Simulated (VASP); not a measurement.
Input of a VASP 6.6.1 run:

The input INCAR:

```
ALGO = Normal ; EDIFF = 1E-6
EDIFFG = -0.01 ; ENCUT = 520
GGA = PS ; IBRION = 2
ISIF = 2 ; ISMEAR = 0
LASPH = T ; LCHARG = F
LREAL = F ; LWAVE = F
NELM = 80 ; NSW = 80
PREC = Accurate ; SIGMA = 0.01
```

File KPOINTS:

```
k-points
0
Gamma
  1 1 1
```

POSCAR

```
H
1.0
   12.0000000000      0.0000000000      0.0000000000
    0.0000000000     12.5000000000      0.0000000000
    0.0000000000      0.0000000000     13.0000000000
H
2
Direct
    0.4500000000      0.4700000000      0.4711538462
    0.4500000000      0.4700000000      0.5288461538
```

Potentials or basis: VASP PAW PBE potentials, release 64 (H).

Run with:

```console
$ cat potpaw_PBE.64/H/POTCAR > POTCAR
$ mpirun -np 1 vasp_gam > vasp.out
```

Q: Estimate the gap between the frontier levels.

A: 10.00 eV.

Q: Predict the energy gained by relaxing.

A: 0.6 meV/atom.

Step by step:
```csv
step,energy change (eV),largest force (eV/Å),pressure (GPa)
1,0.0000,0.2866,0.00
2,0.0047,0.6037,-0.02
3,-0.0012,0.0002,0.00
```

Caveat: the PAW data sets were made with another functional, which shifts forces and pressure a little.

Timing: the PBEsol relaxation behind this (2 atoms in its input) took 2 min on one MPI rank of Intel Xeon 6975P-C (Granite Rapids). The host was shared with other jobs, which can slow a run.
